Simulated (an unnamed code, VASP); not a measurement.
## Two plane-wave programs on AlN

INCAR

```
ALGO     = Normal         # electronic algorithm
EDIFF    = 1E-6           # SCF threshold, eV
ENCUT    = 520            # plane-wave cutoff, eV
ISIF     = 2              # what is computed and relaxed
ISMEAR   = 0              # smearing method
LASPH    = T              # aspherical terms in the spheres
LCHARG   = T              # write CHGCAR
LELF     = T              # ELF
LREAL    = F              # projectors in reciprocal space
LVHAR    = T            
LWAVE    = F              # write WAVECAR
NBANDS   = 16             # bands
NELM     = 100            # most SCF steps
PREC     = Accurate       # precision mode
SIGMA    = 0.05           # smearing width, eV
```

Contents of KPOINTS:

```
k-points
0
Gamma
  9 9 6
```

POSCAR

```
AlN
1.0
    3.2486697589      0.0000000000      0.0000000000
   -1.6243348794      2.8134305397      0.0000000000
    0.0000000000      0.0000000000      4.0666517166
Al N
2 2
Direct
    0.3333333333      0.6666666667      0.7773448474
    0.6666666667      0.3333333333      0.2773448474
    0.3333333333      0.6666666667      0.1973259047
    0.6666666667      0.3333333333      0.6973259047
```

Input for the unnamed code:

```yaml
crystal:
  lattice:
    - [3.2486697589, 0.0, 0.0]
    - [-1.6243348794, 2.8134305397, 0.0]
    - [0.0, 0.0, 4.0666517166]
  atoms:
    - { symbol: Al, position: [0.3333333333, 0.6666666667, 0.7773448474] }
    - { symbol: Al, position: [0.6666666667, 0.3333333333, 0.2773448474] }
    - { symbol: "N", position: [0.3333333333, 0.6666666667, 0.1973259047] }
    - { symbol: "N", position: [0.6666666667, 0.3333333333, 0.6973259047] }
basis:
  ecutwfc: 520.0
kpoints:
  mp_grid: { grid: [9, 9, 6] }
hamiltonian:
  xc: lda
  pseudopotentials: { kind: paw, paw: { folder: soft_1 } }
scf:
  occupations: { method: gaussian, width: 0.05 }
output:
  forces: true
  stress: true
  eigenvalues: true
```

Change from the starting cell: mode 4 frozen in at -0.216 Å, equal normal strain along x, y and z -0.0083.

Alike in both runs: task single point; functional LDA; k mesh 9 × 9 × 6; occupations gaussian, width 0.05 eV; no spin polarisation.

|  | VASP | unnamed code |
| --- | --- | --- |
| version | VASP 6.6.1 | unnamed code |
| potentials or method | VASP PAW LDA potentials, release 64 (Al, N), cutoff 520 eV | scalar-relativistic, plane waves, PAW |
| valence electrons in the cell | 16 | 16 |

VASP gave:

```
gap on the k mesh at the Fermi level (eV)                     : 4.22
least direct gap on the mesh (eV)                             : 4.22
pressure (GPa)                                                : 21.0
traceless stress, the component that is largest in VASP (GPa) : 43.42
rms of the force components (eV/Å)                            : 2.018
```

What did the unnamed code give for the same quantities?

gap on the k mesh at the Fermi level (eV): 4.22; least direct gap on the mesh (eV): 4.22; pressure (GPa): 20.0; traceless stress, the component that is largest in VASP (GPa): 42.69; rms of the force components (eV/Å): 1.966.

LDA's correlation is that of Perdew and Zunger in VASP and of Perdew and Wang (1992) in the unnamed code. Atom by atom the forces differ by 0.053 eV/Å (rms over components).

Run times:

|  | unnamed code | VASP |
| --- | --- | --- |
| wall time | 1 s | not given |
| run on | 1 thread | 1 core |
| processor | AMD EPYC 9R45 (Zen 5) | Intel Xeon 8259CL |
| launch command | `dft run input.yaml --threads 1 --pin off --max-ram 2048MiB --backend cpu --events-out ev --progress --plain --runs-dir out` | `mpirun -np 1 vasp_std > vasp.out` |

Each run was timed once on a host shared with other jobs, which can slow it. A run may also have computed things that aren't shown. The unnamed code was a development build.
